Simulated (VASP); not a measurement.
# Sc (P6_3/mmc) in VASP: notebook

Sc is run at these levels: PBEsol; tasks: vibrations by perturbation theory, elastic constants.

Everything below comes from runs of VASP 6.6.1. Logs are shortened: lines on timing, memory, paths and dates and some standing lists are left out, and cuts for length are marked.

**1. The cell of the first run**

Symmetry: P6_3/mmc, No. 194, hexagonal system. Conventional cell: a = 3.309 Å, b = 3.309 Å, c = 5.273 Å, α = 90.00°, β = 90.00°, γ = 120.00°. Within 4.3 Å of Sc (site symmetry -6m2) lie 12 Sc at 3.26 to 3.31 Å.

**2. Vibrations by perturbation theory, PBEsol**

Contents of INCAR:

```
SYSTEM = Sc
PREC = Accurate ; ENCUT = 520
EDIFF = 1E-8 ; ISMEAR = -1
SIGMA = 0.05 ; LREAL = .False.
LASPH = .True. ; NELM = 80
ALGO = Normal ; ISIF = 2
LWAVE = .False. ; LCHARG = .False.
GGA = PS ; IBRION = 8
NSW = 1
```

Contents of KPOINTS:

```
regular mesh
0
Gamma
  8 8 4
  0 0 0
```

Contents of POSCAR:

```
Sc
1.0
    3.3090000000      0.0000000000      0.0000000000
   -1.6545000000      2.8656780611      0.0000000000
    0.0000000000      0.0000000000      5.2733000000
Sc
2
Direct
    0.6666666667      0.3333333333      0.7500000000
    0.3333333333      0.6666666667      0.2500000000
```

Potentials or basis: VASP PAW PBE potentials, release 64 (Sc_sv).

Started as:

```sh
cat potpaw_PBE.64/Sc_sv/POTCAR > POTCAR
mpirun -np 1 vasp_std > vasp.out
```

OUTCAR:

```text
SYSTEM = Sc
   PREC = Accurate
   ENCUT = 520
   EDIFF = 1E-8
   ISMEAR = -1
   LREAL = .False.
   LASPH = .True.
   NELM = 80
   ISIF = 2
   GGA = PS
   IBRION = 8
   NSW = 1

 ion  position               nearest neighbor table
   1  0.667  0.333  0.750-   2 3.26   2 3.26   2 3.26   2 3.26   2 3.26   2 3.26
   2  0.333  0.667  0.250-   1 3.26   1 3.26   1 3.26   1 3.26   1 3.26   1 3.26

  LATTYP: Found a hexagonal cell.
 ALAT       =     3.3090000000
 C/A-ratio  =     1.5936234512

  Lattice vectors:

 A1 = (   3.3090000000,   0.0000000000,   0.0000000000)
 A2 = (  -1.6545000000,   2.8656780611,   0.0000000000)
 A3 = (   0.0000000000,   0.0000000000,   5.2733000000)

Analysis of symmetry for initial positions (statically):
=====================================================================
 Subroutine PRICEL returns:
 Original cell was already a primitive cell.

 Routine SETGRP: Setting up the symmetry group for a
 hexagonal supercell.

 Subroutine GETGRP returns: Found 24 space group operations
 (whereof 12 operations were pure point group operations)
 out of a pool of 24 trial point group operations.

The static configuration has the point symmetry D_3d.
 The point group associated with its full space group is D_6h.

Analysis of symmetry for dynamics (positions and initial velocities):
=====================================================================
 Subroutine PRICEL returns:
 Original cell was already a primitive cell.

 Routine SETGRP: Setting up the symmetry group for a
 hexagonal supercell.

 Subroutine GETGRP returns: Found 24 space group operations
 (whereof 12 operations were pure point group operations)
 out of a pool of 24 trial point group operations.

The dynamic configuration has the point symmetry D_3d.
 The point group associated with its full space group is D_6h.

 Subroutine INISYM returns: Found 24 space group operations
 (whereof 12 operations are pure point group operations),
 and found     1 'primitive' translations

----------------------------------------------------------------------------------------

                                     Primitive cell

  volume of cell :      50.0042

  direct lattice vectors                    reciprocal lattice vectors
     3.309000000  0.000000000  0.000000000     0.302206105  0.174478776  0.000000000
    -1.654500000  2.865678061  0.000000000     0.000000000  0.348957552  0.000000000
     0.000000000  0.000000000  5.273300000     0.000000000  0.000000000  0.189634574

  length of vectors
     3.309000000  3.309000000  5.273300000     0.348957552  0.348957552  0.189634574

  position of ions in fractional coordinates (direct lattice)
     0.666666667  0.333333333  0.750000000
     0.333333333  0.666666667  0.250000000

  ion indices of the primitive-cell ions
   primitive index   ion index
                 1           1
                 2           2

----------------------------------------------------------------------------------------

 KPOINTS: regular mesh

Automatic generation of k-mesh.
 Grid dimensions read from file:
 generate k-points for:    8    8    4

 Generating k-lattice:

  Cartesian coordinates                     Fractional coordinates (reciprocal lattice)
     0.037775763  0.021809847  0.000000000     0.125000000  0.000000000  0.000000000
     0.000000000  0.043619694  0.000000000     0.000000000  0.125000000  0.000000000
     0.000000000  0.000000000  0.047408644     0.000000000  0.000000000  0.250000000

  Length of vectors
[... 100 lines left out ...]
  ---------------------------------------------------
  free energy    TOTEN  =       -13.20479749 eV

  energy without entropy =      -13.17510863  energy(sigma->0) =      -13.18995306

 E-fermi :   3.5013     XC(G=0):  -9.9317

 val. band max:        3.4968286341   @ k =   0.1250   0.1250   0.2500
 cond. band min:       3.5389106739   @ k =   0.2500   0.1250   0.0000
 fundamental gap:      0.0420820398
 Fermi energy:         3.5012608305

 k-point     1 :       0.0000    0.0000    0.0000
  band No.  band energies     occupation
      1     -45.7483      2.00000
      2     -45.6857      2.00000
      3     -24.6408      2.00000
      4     -24.3214      2.00000
      5     -24.3214      2.00000
      6     -24.2640      2.00000
      7     -24.2640      2.00000
      8     -24.2389      2.00000
      9      -1.6181      2.00000
     10       1.8253      2.00000
     11       3.9267      0.00040
     12       5.0811      0.00000
     13       5.0811      0.00000
     14       5.1993      0.00000
[... 401 lines left out ...]
      2     -45.6880      2.00000
      3     -24.5838      2.00000
      4     -24.5838      2.00000
      5     -24.3466      2.00000
      6     -24.3466      2.00000
      7     -24.3450      2.00000
      8     -24.3450      2.00000
      9       1.7245      2.00000
     10       1.7245      2.00000
     11       3.6247      0.15603
     12       3.6247      0.15603
     13       4.6277      0.00000
     14       4.6277      0.00000
     15       5.8525      0.00000

 [... further k-points ...]

------------------------ aborting loop because EDIFF is reached ----------------------------------------

  FORCE on cell =-STRESS in cart. coord.  units (eV):
  Direction    XX          YY          ZZ          XY          YZ          ZX
  --------------------------------------------------------------------------------------
  -------------------------------------------------------------------------------------
  Total       -0.7119651     -0.7119651     -1.3080047      0.0000000      0.0000000     -0.0000000
  in kB      -22.8119607    -22.8119607    -41.9095720      0.0000000      0.0000000     -0.0000000
  external PRESSURE =     -29.1778312 kB  Pullay stress =       0.0000000 kB

 VOLUME and BASIS-vectors are now :
 -----------------------------------------------------------------------------
  energy-cutoff  :      520.00
  volume of cell :       50.00
      direct lattice vectors                 reciprocal lattice vectors
     3.309000000  0.000000000  0.000000000     0.302206105  0.174478776  0.000000000
    -1.654500000  2.865678061  0.000000000     0.000000000  0.348957552  0.000000000
     0.000000000  0.000000000  5.273300000     0.000000000  0.000000000  0.189634574

 POSITION                                       TOTAL-FORCE (eV/Angst)
 -----------------------------------------------------------------------------------
      1.65450      0.95523      3.95498        -0.000000     -0.000000      0.000000
     -0.00000      1.91045      1.31832         0.000000      0.000000      0.000000
 -----------------------------------------------------------------------------------
    total drift:                               -0.000000      0.000000     -0.000000

  FREE ENERGIE OF THE ION-ELECTRON SYSTEM (eV)
  ---------------------------------------------------
  free  energy   TOTEN  =       -13.2047974883 eV

  energy  without entropy=      -13.1751086329  energy(sigma->0) =      -13.18995306

[... ionic steps 2 to 3 ...]

--------------------------------------- Ionic step        4  -------------------------------------------

------------------------ aborting loop because EDIFF is reached ----------------------------------------

[... ionic steps 5 to 5 ...]

--------------------------------------- Ionic step        6  -------------------------------------------

 Free energy of the ion-electron system (eV)
  ---------------------------------------------------
  ---------------------------------------------------
  free energy    TOTEN  =        -0.80876546 eV

  energy without entropy =       -0.80876546

------------------------ aborting loop because EDIFF is reached ----------------------------------------

 INTERNAL STRAIN TENSOR  FOR ION    1  DIRECTION 3   (eV/Angst):
 -----------------------------------------------------------------------------
    -0.00596 -0.00000  0.00000
     0.00000 -0.00596  0.00000
     0.00000  0.00000  0.00600

 INTERNAL STRAIN TENSOR FOR ION    2 for displacements in x,y,z  (eV/Angst):
          X           Y           Z          XY          YZ          ZX
  --------------------------------------------------------------------------------
  x     0.00000     0.00000     0.00000    -1.80034     0.00000     0.00000
  y    -1.80034     1.80034     0.00000     0.00000     0.00000     0.00000
  z     0.00000     0.00000    -0.00000     0.00000     0.00000     0.00000

 SECOND DERIVATIVES (NOT SYMMETRIZED)
 ------------------------------------
               1X          1Y          1Z          2X          2Y          2Z
  1X    -1.588513    0.000000    0.000000    1.588513    0.000000    0.000000
  1Y     0.000000   -1.588513    0.000000    0.000000    1.588513    0.000000
  1Z     0.000000    0.000000   -3.430262    0.000000    0.000000    3.430262
  2X     1.588513    0.000000    0.000000   -1.588513    0.000000    0.000000
  2Y     0.000000    1.588513    0.000000    0.000000   -1.588513    0.000000
  2Z     0.000000    0.000000    3.430262    0.000000    0.000000   -3.430262

 Eigenvectors and eigenvalues of the dynamical matrix
 ----------------------------------------------------

   1 f  =    6.107107 THz    38.372086 2PiTHz  203.711167 cm-1    25.256954 meV
             X         Y         Z           dx          dy          dz
      1.654500  0.955226  3.954975     0.000000    0.000000    0.707107
     -0.000000  1.910452  1.318325     0.000000    0.000000   -0.707107
[... 11 lines left out ...]
   4 f  =    0.000000 THz     0.000001 2PiTHz    0.000003 cm-1     0.000000 meV
             X         Y         Z           dx          dy          dz
      1.654500  0.955226  3.954975     0.015839   -0.706880   -0.008374
     -0.000000  1.910452  1.318325     0.015839   -0.706880   -0.008374

   5 f/i=    0.000000 THz     0.000000 2PiTHz    0.000001 cm-1     0.000000 meV
             X         Y         Z           dx          dy          dz
      1.654500  0.955226  3.954975     0.706929    0.015833    0.000650
     -0.000000  1.910452  1.318325     0.706929    0.015833    0.000650

   6 f/i=    0.000000 THz     0.000000 2PiTHz    0.000002 cm-1     0.000000 meV
             X         Y         Z           dx          dy          dz
      1.654500  0.955226  3.954975    -0.000462   -0.008386    0.707057
     -0.000000  1.910452  1.318325    -0.000462   -0.008386    0.707057

--------------------------------------------------------------------------------------------------------

 ELASTIC MODULI CONTR FROM IONIC RELAXATION (kBar)
 Direction    XX          YY          ZZ          XY          YZ          ZX
 --------------------------------------------------------------------------------
 XX         -65.3766     65.3766      0.0000      0.0000     -0.0000      0.0000
 YY          65.3766    -65.3766     -0.0000     -0.0000      0.0000      0.0000
 ZZ           0.0000     -0.0000     -0.0000     -0.0000      0.0000      0.0000
 XY           0.0000     -0.0000     -0.0000    -65.3766     -0.0000      0.0000
 YZ          -0.0000      0.0000      0.0000     -0.0000     -0.0000      0.0000
 ZX           0.0000      0.0000      0.0000      0.0000      0.0000      0.0000
 --------------------------------------------------------------------------------
```

It took 2.3 min on 1 thread of Intel Xeon 6975P-C (Granite Rapids), shared host; peak memory 0.3 GiB.

What came out:

| Item | Value |
| --- | --- |
| Highest phonon frequency at Γ | 204 cm⁻¹ |

Phonon frequencies in cm⁻¹ (negative: imaginary):
```csv
q point,frequencies
"(0.000, 0.000, 0.000)",0 0 0 139 139 204
```

Caveat: the cell stands under pressure or tension, which shifts response properties; the PAW data sets were made with another functional, which shifts forces and pressure a little.

**3. Elastic constants, PBEsol**

Contents of INCAR:

```
PREC = Accurate
ENCUT = 600
EDIFF = 1E-8
ISMEAR = -1
SIGMA = 0.05
LREAL = F
LASPH = T
NELM = 60
ALGO = Normal
ISIF = 3
LWAVE = F
LCHARG = F
GGA = PS
NBANDS = 18
IBRION = 6
NFREE = 2
POTIM = 0.015
NSW = 1
```

Contents of KPOINTS:

```
regular mesh
0
Gamma
  8 8 4
```

POSCAR is that of step 2.

Potentials or basis: VASP PAW PBE potentials, release 64 (Sc_sv).

Started as:

```sh
cat potpaw_PBE.64/Sc_sv/POTCAR > POTCAR
mpirun -np 1 vasp_std > vasp.out
```

Wall time 5.6 min (1 thread of Intel Xeon 6975P-C (Granite Rapids), shared host); peak memory 0.32 GiB.

It converged, with:

- Voigt bulk modulus: 48 GPa
- Highest phonon frequency at Γ: 203 cm⁻¹

Phonon frequencies in cm⁻¹ (negative: imaginary):
```
              q point        frequencies
(0.000, 0.000, 0.000)  0 0 0 138 138 203
```

Elastic tensor in Voigt notation (GPa, in the Cartesian axes of the cell as first typed):
```
97 31 21  0  0  0
31 97 21  0  0  0
21 21 92  0  0  0
 0  0  0 30  0  0
 0  0  0  0 30  0
 0  0  0  0  0 33
```

Clamped-ion elastic tensor (GPa):
```
103  25  21   0   0   0
 25 103  21   0   0   0
 21  21  92   0   0   0
  0   0   0  30   0   0
  0   0   0   0  30   0
  0   0   0   0   0  39
```

Pressure term: the pressures along x, y and z are −2.2, −2.2 and −4.1 GPa, from OUTCAR's first "in kB" line. That line isn't among those quoted here. With IBRION = 6, VASP's tables follow a convention in which the nine constants of the upper-left block (C11, C12, …, C33) lack the cell's pressure, while stability, moduli and sound speeds follow from the slopes of stress against strain, which include it. So each of those nine had the mean of the pressures along its two axes added, and the others, such as C44, are unchanged. For a stress that isn't hydrostatic this is approximate, and the constants may still be off by about 1.9 GPa. That makes C11 97 GPa in place of 99, and the Voigt bulk modulus 48 GPa in place of 51.

Caveat: the cell is under stress, which shifts elastic constants; the PAW data sets were made with another functional, which shifts forces and pressure a little.
